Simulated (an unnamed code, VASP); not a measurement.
Two plane-wave programs on LiY3

The input INCAR:

```
PREC     = Accurate       # precision mode
ENCUT    = 600            # plane-wave cutoff, eV
EDIFF    = 1E-6           # SCF threshold, eV
ISMEAR   = 0              # smearing method
SIGMA    = 0.1            # smearing width, eV
LREAL    = F              # projectors in reciprocal space
LASPH    = T              # aspherical terms in the spheres
NELM     = 60             # most SCF steps
ALGO     = Normal         # electronic algorithm
ISIF     = 3              # what is computed and relaxed
LWAVE    = F              # write WAVECAR
LCHARG   = F              # write CHGCAR
GGA      = PE             # functional
IBRION   = 2              # ionic algorithm
NSW      = 90             # ionic steps
EDIFFG   = -0.04          # ionic threshold
```

Contents of KPOINTS:

```
regular mesh
0
Gamma
  4 4 4
```

The input POSCAR:

```
LiY3
1.0
   -2.9385478300      2.9385478300      2.9385478300
    2.9385478300     -2.9385478300      2.9385478300
    2.9385478300      2.9385478300     -2.9385478300
Li Y
1 3
Direct
    0.0000000000      0.0000000000      0.0000000000
    0.0000000000      0.5000000000      0.5000000000
    0.5000000000      0.0000000000      0.5000000000
    0.5000000000      0.5000000000      0.0000000000
```

Input for the unnamed code:

```yaml
crystal:
  lattice:
    - [-2.93854783, 2.93854783, 2.93854783]
    - [2.93854783, -2.93854783, 2.93854783]
    - [2.93854783, 2.93854783, -2.93854783]
  atoms:
    - { symbol: Li, position: [0.0, 0.0, 0.0] }
    - { symbol: "Y", position: [0.0, 0.5, 0.5] }
    - { symbol: "Y", position: [0.5, 0.0, 0.5] }
    - { symbol: "Y", position: [0.5, 0.5, 0.0] }
basis:
  ecutwfc: 420
kpoints:
  mp_grid: { grid: [4, 4, 4] }
hamiltonian:
  xc: pbe
scf:
  occupations: { method: gaussian, width: 0.1 }
  lower_state_search: "off"
output:
  forces: true
  stress: true
  eigenvalues: true
relax:
  adjacent_minimum: "off"
  f_tol: 0.04
  max_steps: 70
  cell: { stress_tol: 0.4 }
```

Alike in both runs: task relaxation of cell and atoms; functional PBE; k mesh 4 × 4 × 4; occupations gaussian, width 0.1 eV; no spin polarisation.

|  | VASP | unnamed code |
| --- | --- | --- |
| version | VASP 6.6.1 | unnamed code |
| potentials or method | VASP PAW PBE potentials, release 64 (Li_sv, Y_sv), cutoff 600 eV | scalar-relativistic, plane waves, PAW |
| valence electrons in the cell | 36 | 36 |

```tsv
	VASP	unnamed code	unnamed code less VASP
gap on the k mesh at the Fermi level, each at its own relaxed structure (eV)	none	none	-
relaxed volume (Å³/atom)	30.97	30.65	-0.325
relaxed length of the cell vector where the two differ most in proportion (Å)	5.439	5.420	-0.0191
```

A gap of «none» marks a metal or a gap that the smearing closes.

The k mesh is coarse, so the values compare programs but aren't converged. Noted on VASP's run: the cutoff is under 1.25 times that of the potentials, so the pressure is a little rough; the volume moved by over 15 %; too few bands were computed for a metal, which touches its energy and stress.

Time and hardware:

- unnamed code: 9.5 s of wall time on 1 thread of an Intel Xeon Platinum 8259CL (Skylake/Cascade Lake), started by `dft run input.yaml --threads 1 --pin off --max-ram 2560MiB --backend cpu --events-out ev --progress --plain --runs-dir out`.

Each time is that of a single run on a shared host, so it is rough. The unnamed code's time covers its whole relaxation, of 4 steps. The unnamed code was a development build. These times show the scale of the cost.
